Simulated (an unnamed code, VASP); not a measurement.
# AlAs: VASP beside the unnamed code

INCAR

```
PREC = Accurate
ENCUT = 450
EDIFF = 1E-7
ISMEAR = 0
SIGMA = 0.02
LREAL = F
LASPH = T
NELM = 120
ALGO = Normal
ISIF = 2
LWAVE = F
LCHARG = F
GGA = PS
IBRION = 2
NSW = 60
EDIFFG = -0.002
GGA_COMPAT = F
NELMIN = 4
```

The input KPOINTS:

```
Automatic mesh
0
Gamma
  8 8 8
```

POSCAR

```
AlAs
1.0
    0.0144565403      2.8511141326      2.8230804103
    2.8511141326      0.0144565403      2.8230804103
    2.8655706729      2.8655706729      0.0000000000
Al As
1 1
Direct
    0.0008044669      0.0008044669     -0.0008044669
    0.2491955331      0.2491955331      0.2508044669
```

Input for the unnamed code:

```yaml
crystal:
  lattice:
    - [0.0144565403, 2.8511141326, 2.8230804103]
    - [2.8511141326, 0.0144565403, 2.8230804103]
    - [2.8655706729, 2.8655706729, 0.0]
  atoms:
    - { symbol: Al, position: [0.0008044669, 0.0008044669, -0.0008044669] }
    - { symbol: As, position: [0.2491955331, 0.2491955331, 0.2508044669] }
basis:
  ecutwfc: 420
kpoints:
  mp_grid: { grid: [8, 8, 8] }
hamiltonian:
  xc: pbesol
  pseudopotentials: { kind: paw, paw: { folder: soft_1 } }
scf:
  occupations: { method: gaussian, width: 0.02 }
output:
  forces: true
  stress: true
  eigenvalues: true
relax:
  adjacent_minimum: "off"
  f_tol: 0.002
  max_steps: 40
```

Change from the starting cell: strained cell.

Alike in both runs: task relaxation of the atoms; functional PBEsol; k mesh 8 × 8 × 8; occupations gaussian, width 0.02 eV; no spin polarisation.

|  | VASP | unnamed code |
| --- | --- | --- |
| version | VASP 6.6.1 | unnamed code |
| potentials or method | VASP PAW PBE potentials, release 64 (Al, As), cutoff 450 eV | scalar-relativistic, plane waves, PAW |
| valence electrons in the cell | 8 | 18 |

```csv
,VASP,unnamed code,unnamed code less VASP
"gap on the k mesh at the Fermi level, each at its own relaxed structure (eV)",1.27,1.28,+0.012
```

VASP's potentials were made for PBE, not for PBEsol, and the unnamed code warns of the same on its side. VASP's potentials hold 8 valence electrons a cell and the unnamed code's 18, so a difference there can come from the potentials and not from the codes. The unnamed code's warnings: stress scf threshold loose.

Run times:

|  | VASP | unnamed code |
| --- | --- | --- |
| wall time | not given | 3.7 s |
| run on | 1 core | 4 threads |
| processor | Intel Xeon 8259CL | Intel Xeon Platinum 8259CL (Skylake/Cascade Lake) |
| launch command | `mpirun -np 1 vasp_std > vasp.out` | `dft run input.yaml --threads 4 --pin off --max-ram 10240MiB --backend cpu --events-out ev --progress --plain --runs-dir out` |

Each run was timed once on a shared host, so it is rough. The unnamed code's time covers its whole relaxation, of 2 steps. The unnamed code was a development build.
